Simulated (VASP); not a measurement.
# WSe2 in VASP: single point with HSE06

Aim: the single point of WSe2 with HSE06.

Everything below comes from runs of VASP 6.6.1. Logs are shortened: lines on timing, memory, paths and dates and some standing lists are left out, and cuts for length are marked.

### 1 The cell of the first run

The cell holds a slab with vacuum, 3 atoms: a = 3.239 Å, b = 3.239 Å, c = 21.560 Å, α = 90.00°, β = 90.00°, γ = 120.00°.

### 2 Single point, HSE06

POSCAR reads:

```
WSe2
1.0
    3.2387060409      0.0000000000      0.0000000000
   -1.6193530205      2.8048017068      0.0000000000
    0.0000000000      0.0000000000     21.5600000000
Se W
2 1
Direct
    0.6666666667      0.3333333333      0.3459982585
    0.6666666667      0.3333333333      0.5025166269
    0.3333333333      0.6666666667      0.4242565446
```

INCAR.step1 reads:

```
SYSTEM = WSe2
PREC = Accurate
ENCUT = 400
EDIFF = 1E-5
ISMEAR = 0
SIGMA = 0.04
LREAL = .FALSE.
LASPH = .TRUE.
NELM = 120
ALGO = Normal
ISIF = 2
LWAVE = .TRUE.
LCHARG = .FALSE.
LDIPOL = .TRUE.
IDIPOL = 3
DIPOL = 0.5 0.5 0.424
NBANDS = 20
GGA = PE
GGA_COMPAT = .FALSE.
NELMDL = -8
```

INCAR.step2 reads:

```
SYSTEM = WSe2
PREC = Accurate
ENCUT = 400
EDIFF = 1E-6
ISMEAR = 0
SIGMA = 0.04
LREAL = .FALSE.
LASPH = .TRUE.
NELM = 120
ALGO = Normal
ISIF = 2
LWAVE = .FALSE.
LCHARG = .FALSE.
LDIPOL = .TRUE.
IDIPOL = 3
DIPOL = 0.5 0.5 0.424
GGA = PE
LHFCALC = .TRUE.
HFSCREEN = 0.2079
PRECFOCK = Normal
NBANDS = 20
ISTART = 1
GGA_COMPAT = .FALSE.
```

KPOINTS reads:

```
Automatic mesh
0
G
  6 6 1
  0 0 0
```

Potentials or basis: VASP PAW PBE potentials, release 64 (Se, W_sv).

Run with:

```console
> cat potpaw_PBE.64/Se/POTCAR potpaw_PBE.64/W_sv/POTCAR > POTCAR
> cp INCAR.step1 INCAR
> mpirun -np 1 vasp_std > vasp.out
> cp INCAR.step2 INCAR
> mpirun -np 1 vasp_std > vasp.out
```

OUTCAR:

```text
SYSTEM = WSe2
   PREC = Accurate
   ENCUT = 400
   EDIFF = 1E-6
   ISMEAR = 0
   LREAL = .FALSE.
   LASPH = .TRUE.
   NELM = 120
   ISIF = 2
   GGA = PE
   LHFCALC = .TRUE.
   HFSCREEN = 0.2079
   PRECFOCK = Normal
   ISTART = 1

 ion  position               nearest neighbor table
   1  0.667  0.333  0.346-   3 2.52   3 2.52   3 2.52
   2  0.667  0.333  0.503-   3 2.52   3 2.52   3 2.52
   3  0.333  0.667  0.424-   1 2.52   1 2.52   1 2.52   2 2.52   2 2.52   2 2.52

  LATTYP: Found a hexagonal cell.
 ALAT       =     3.2387060409
 C/A-ratio  =     6.6569795862

  Lattice vectors:

 A1 = (   3.2387060409,   0.0000000000,   0.0000000000)
 A2 = (  -1.6193530205,   2.8048017068,   0.0000000000)
 A3 = (   0.0000000000,   0.0000000000,  21.5600000000)

Analysis of symmetry for initial positions (statically):
=====================================================================
 Subroutine PRICEL returns:
 Original cell was already a primitive cell.

 Routine SETGRP: Setting up the symmetry group for a
 hexagonal supercell.

 Subroutine GETGRP returns: Found 12 space group operations
 (whereof  6 operations were pure point group operations)
 out of a pool of 24 trial point group operations.

The static configuration has the point symmetry C_3v.
 The point group associated with its full space group is D_3h.

Analysis of symmetry for dynamics (positions and initial velocities):
=====================================================================
 Subroutine PRICEL returns:
 Original cell was already a primitive cell.

 Routine SETGRP: Setting up the symmetry group for a
 hexagonal supercell.

 Subroutine GETGRP returns: Found 12 space group operations
 (whereof  6 operations were pure point group operations)
 out of a pool of 24 trial point group operations.

The dynamic configuration has the point symmetry C_3v.
 The point group associated with its full space group is D_3h.

 Subroutine INISYM returns: Found 12 space group operations
 (whereof  6 operations are pure point group operations),
 and found     1 'primitive' translations

----------------------------------------------------------------------------------------

                                     Primitive cell

  volume of cell :     195.8495

  direct lattice vectors                    reciprocal lattice vectors
     3.238706041  0.000000000  0.000000000     0.308765287  0.178265722  0.000000000
    -1.619353020  2.804801707  0.000000000     0.000000000  0.356531443  0.000000000
     0.000000000  0.000000000 21.560000000     0.000000000  0.000000000  0.046382189

  length of vectors
     3.238706041  3.238706041 21.560000000     0.356531443  0.356531443  0.046382189

  position of ions in fractional coordinates (direct lattice)
     0.666666667  0.333333333  0.345998259
     0.666666667  0.333333333  0.502516627
     0.333333333  0.666666667  0.424256545

  ion indices of the primitive-cell ions
   primitive index   ion index
                 1           1
                 2           2
                 3           3

----------------------------------------------------------------------------------------

 KPOINTS: Automatic mesh

Automatic generation of k-mesh.
 Grid dimensions read from file:
 generate k-points for:    6    6    1

 Generating k-lattice:

  Cartesian coordinates                     Fractional coordinates (reciprocal lattice)
     0.051460881  0.029710954  0.000000000     0.166666667 -0.000000000  0.000000000
     0.000000000  0.059421907  0.000000000     0.000000000  0.166666667  0.000000000
     0.000000000  0.000000000  0.046382189     0.000000000  0.000000000  1.000000000

  Length of vectors
     0.059421907  0.059421907  0.046382189

  Shift w.r.t. Gamma in fractional coordinates (k-lattice)
     0.000000000  0.000000000  0.000000000

 Subroutine IBZKPT returns following result:
 ===========================================

 Found      7 irreducible k-points:

 Following reciprocal coordinates:
            Coordinates               Weight
  0.000000  0.000000  0.000000      1.000000
  0.166667 -0.000000  0.000000      6.000000
  0.333333  0.000000  0.000000      6.000000
  0.500000  0.000000  0.000000      3.000000
  0.166667  0.166667  0.000000      6.000000
  0.333333  0.166667  0.000000     12.000000
  0.333333  0.333333  0.000000      2.000000
   k-points           NKPTS =      7   k-points in BZ     NKDIM =     36   number of bands    NBANDS=     20
   number of dos      NEDOS =    301   number of ions     NIONS =      3
   total plane-waves  NPLWV =  82944
   dimension x,y,z NGX =    24 NGY =   24 NGZ =  144
   dimension x,y,z NGXF=    48 NGYF=   48 NGZF=  288
   ions per type =               2   1
   NGX,Y,Z   is equivalent  to a cutoff of  12.32, 12.32, 11.10 a.u.
   NGXF,Y,Z  is equivalent  to a cutoff of  24.64, 24.64, 22.21 a.u.
 SYSTEM =  WSe2
   PREC   = accura    normal or accurate (medium, high low for compatibility)
   ISTART =      1    job   : 0-new  1-cont  2-samecut
   ICHARG =      0    charge: 1-file 2-atom 10-const
   ISPIN  =      1    spin polarized calculation?
   LNONCOLLINEAR =      F non collinear calculations
   LSORBIT =      F    spin-orbit coupling
   LASPH  =      T    aspherical Exc in radial PAW
   ENCUT  =  400.0 eV  29.40 Ry    5.42 a.u.   5.28  5.28 35.16*2*pi/ulx,y,z
   NELM   =    120;   NELMIN=  2; NELMDL=  0     # of ELM steps
   EDIFF  = 0.1E-05   stopping-criterion for ELM
   LREAL  =      F    real-space projection
   EDIFFG = 0.1E-04   stopping-criterion for IOM
   NSW    =      0    number of steps for IOM
   IBRION =     -1    ionic relax: 0-MD 1-quasi-New 2-CG
   NFREE  =      0    steps in history (QN), initial steepest desc. (CG)
   ISIF   =      2    stress and relaxation
   ISYM   =      3    0-nonsym 1-usesym 2-fastsym
   POTIM  = 0.5000    time-step for ionic-motion
   TEBEG  =    0.0;   TEEND  =   0.0 temperature during run
   PSTRESS=    0.0 pullay stress
   NELECT =      26.0000    total number of electrons
   NUPDOWN=      -1.0000    fix difference up-down
   EMIN   =  10.00;   EMAX   =-10.00  energy-range for DOS
   EFERMI =   0.00;   METHOD = LEGACY
   ISMEAR =     0;   SIGMA  =   0.04  broadening in eV -4-tet -1-fermi 0-gaus
   EFERMI_NEDOS =   21; number of points for ismear=-14 and -15
   IALGO  =     38    algorithm
   IMIX   =      1    mixing-type and parameters
     AMIX     =   0.40;   BMIX     =  1.00
     AMIX_MAG =   1.60;   BMIX_MAG =  1.00
  volume/ion in A,a.u.               =      65.28       440.55
  Fermi-wavevector in a.u.,A,eV,Ry     =   0.835138  1.578183  9.489467  0.697456
  Thomas-Fermi vector in A             =   1.948647
   LORBIT       =      0    0 simple, 1 ext, 2 COOP (PROOUT), +10 PAW based schemes
   GGA     = PE    functional components
   LHFCALC =     T    Hartree Fock is set to
   PRECFOCK=normal    Normal, Fast or Accurate (Low or Medium for compatibility)
   ENCUT4O =  -1.0   cutoff for four orbital integrals eV
   NKREDX  =     1    reduce k-point grid by
   NKREDY  =     1    reduce k-point grid by
   NKREDZ  =     1    reduce k-point grid by
   AEXX    =    0.2500 exact exchange contribution
   HFSCREEN=    0.2079 screening length (either q_TF or 0.3 A-1)
   HFSCREENC=   0.2079 screening length for correlation (either q_TF or 0.3 A-1)
   ENCUTFOCK=  -1.0 apply spherical cutoff to Coloumb kernel
   IVDW    =     0    specifies the selected vdW correction
   LEPSILON=     F    determine dielectric tensor
   LRPA    =     F    only Hartree local field effects (RPA)
 non-spin polarized calculation
 Gauss-broadening in eV      SIGMA  =   0.04
  energy-cutoff  :      400.00
  volume of cell :      195.85
 maximum number of plane-waves:      3581
 NGX is ok and might be reduce to    24
  NGX = 16; NGY = 16; NGZ =108

 number of electron      26.0000002 magnetization

 dipolmoment           0.000000      0.000000      0.001917 electrons x Angstroem

 Free energy of the ion-electron system (eV)
  ---------------------------------------------------
  ext. energy  EPLUGINS =         0.00000000
  ---------------------------------------------------
  free energy    TOTEN  =       -25.76407782 eV

  energy without entropy =      -25.76407782  energy(sigma->0) =      -25.76407782

 E-fermi :  -1.6078     XC(G=0):  -3.1446

 val. band max:       -2.0093964551   @ k =   0.3333   0.3333   0.0000
 cond. band min:       0.1513488451   @ k =   0.1667   0.1667   0.0000
 fundamental gap:      2.1607453003
 Fermi energy:        -1.6078275481

 k-point     1 :       0.0000    0.0000    0.0000
  band No.  band energies     occupation
      1     -80.0110      2.00000
      2     -42.8383      2.00000
      3     -42.6184      2.00000
      4     -42.6184      2.00000
      5     -18.5445      2.00000
      6     -17.1241      2.00000
[... 12 lines left out ...]
     19       3.1936      0.00000
     20       3.7259      0.00000

 k-point     2 :       0.1667   -0.0000    0.0000
  band No.  band energies     occupation
      1     -80.0066      2.00000
      2     -42.8221      2.00000
      3     -42.7072      2.00000
      4     -42.6392      2.00000
      5     -18.0637      2.00000
      6     -16.8795      2.00000
[... 12 lines left out ...]
     19       3.7688      0.00000
     20       4.3629      0.00000

 k-point     3 :       0.3333    0.0000    0.0000
  band No.  band energies     occupation
      1     -79.9979      2.00000
      2     -42.8808      2.00000
      3     -42.7889      2.00000
      4     -42.6806      2.00000
      5     -16.8973      2.00000
      6     -16.2993      2.00000
[... 12 lines left out ...]
     19       5.1637      0.00000
     20       5.4101      0.00000

 k-point     4 :       0.5000    0.0000    0.0000
  band No.  band energies     occupation
      1     -79.9935      2.00000
      2     -42.9660      2.00000
      3     -42.7720      2.00000
      4     -42.7012      2.00000
      5     -16.1209      2.00000
      6     -15.9406      2.00000
[... 12 lines left out ...]
     19       5.8555      0.00000
     20       5.9862      0.00000

 k-point     5 :       0.1667    0.1667    0.0000
  band No.  band energies     occupation
      1     -80.0001      2.00000
      2     -42.8214      2.00000
      3     -42.7973      2.00000
      4     -42.6869      2.00000
      5     -17.2291      2.00000
      6     -16.4575      2.00000
[... 12 lines left out ...]
     19       4.8266      0.00000
     20       5.3973      0.00000

 k-point     6 :       0.3333    0.1667    0.0000
  band No.  band energies     occupation
      1     -79.9935      2.00000
      2     -42.9218      2.00000
      3     -42.7723      2.00000
      4     -42.7461      2.00000
      5     -16.1604      2.00000
      6     -15.9343      2.00000
[... 12 lines left out ...]
     19       6.2764      0.00000
     20       6.4577      0.00000

 k-point     7 :       0.3333    0.3333    0.0000
  band No.  band energies     occupation
      1     -79.9913      2.00000
      2     -42.8684      2.00000
      3     -42.8530      2.00000
      4     -42.7641      2.00000
      5     -15.7530      2.00000
      6     -15.7185      2.00000
[... 12 lines left out ...]
     19       5.3964      0.00000
     20       7.4478      0.00000

------------------------ aborting loop because EDIFF is reached ----------------------------------------

 vacuum level on the upper side and lower side of the slab       (xc-potential included)         0.019        -0.018

  FORCE on cell =-STRESS in cart. coord.  units (eV):
  Direction    XX          YY          ZZ          XY          YZ          ZX
  --------------------------------------------------------------------------------------
  -------------------------------------------------------------------------------------
  Total        1.1203302      1.1203302     -0.7022719     -0.0000000      0.0000000      0.0000000
  in kB        9.1650363      9.1650363     -5.7450448     -0.0000000      0.0000000      0.0000000
  external PRESSURE =       4.1950093 kB  Pullay stress =       0.0000000 kB

 VOLUME and BASIS-vectors are now :
 -----------------------------------------------------------------------------
  energy-cutoff  :      400.00
  volume of cell :      195.85
      direct lattice vectors                 reciprocal lattice vectors
     3.238706041  0.000000000  0.000000000     0.308765287  0.178265722  0.000000000
    -1.619353020  2.804801707  0.000000000     0.000000000  0.356531443  0.000000000
     0.000000000  0.000000000 21.560000000     0.000000000  0.000000000  0.046382189

 POSITION                                       TOTAL-FORCE (eV/Angst)
 -----------------------------------------------------------------------------------
      1.61935      0.93493      7.45972         0.000000     -0.000000      0.198738
      1.61935      0.93493     10.83426         0.000000     -0.000000     -0.198738
     -0.00000      1.86987      9.14697        -0.000000      0.000000     -0.000000
 -----------------------------------------------------------------------------------
    total drift:                               -0.000009      0.000005      0.006001

  FREE ENERGIE OF THE ION-ELECTRON SYSTEM (eV)
  ---------------------------------------------------
  free  energy   TOTEN  =       -25.7640778175 eV

  energy  without entropy=      -25.7640778175  energy(sigma->0) =      -25.76407782

 vacuum level on the upper side and lower side of the slab         3.431         3.394
```

Wall time 9.6 min (1 thread of Oxide Virtual Turin-like, shared host); peak memory 0.35 GiB.

What came out:

| Item | Value |
| --- | --- |
| Free energy | -25.7641 eV |
| Largest force | 0.199 eV/Å |
| Band gap on the k mesh | 2.16 eV (least direct gap 2.34 eV) |

Forces on the atoms (eV/Å):
```
Se   0.000  0.000  0.199
Se   0.000  0.000 -0.199
W    0.000  0.000  0.000
```

Caveat: the PAW data sets were made with another functional, which shifts forces and pressure a little; spin-orbit coupling is left out, which moves the levels of the heavy elements.
